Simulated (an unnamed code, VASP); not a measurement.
H2O in VASP and in the unnamed code

```xyz
3
Lattice="12.0000 0.0000 0.0000 0.0000 12.5000 0.0000 0.0000 0.0000 13.0000" Properties=species:S:1:pos:R:3 pbc="T T T"
O     6.0000    6.2500    6.7984
H     6.0000    7.0142    6.2017
H     6.0000    5.4858    6.2017
```

Alike in both runs: functional PBE; k mesh 1 × 1 × 1; occupations gaussian, width 0.01 eV; no spin polarisation.

The unnamed code relaxed the structure, and its values are those at the end. VASP's run is a single point on that final structure, the one shown.

|  | VASP | unnamed code |
| --- | --- | --- |
| version | VASP 6.6.1 | unnamed code |
| potentials or method | VASP PAW PBE potentials, release 64 (O_h, H_h) | scalar-relativistic, plane waves, PAW |
| plane-wave cutoff (eV) | 1000 | 420 |
| valence electrons in the cell | 8 | 8 |

|  | VASP | unnamed code | unnamed code less VASP |
| --- | --- | --- | --- |
| rms of the force components (eV/Å) | 0.006 | 0.000 | -0.0054 |

With one functional, cell and mesh, what is left measures potentials, basis and numerics.

Time and hardware:

- unnamed code: 3.9 s of wall time on 4 threads of an Arm Neoverse V1, started by `dft run input.yaml --threads 4 --pin off --max-ram 12288MiB --backend cpu --events-out ev --progress --plain --runs-dir out`.

Each run was timed once on a shared host, so it is rough. The unnamed code's time covers its whole relaxation, of 3 steps. The unnamed code was a development build. These times show the scale of the cost.
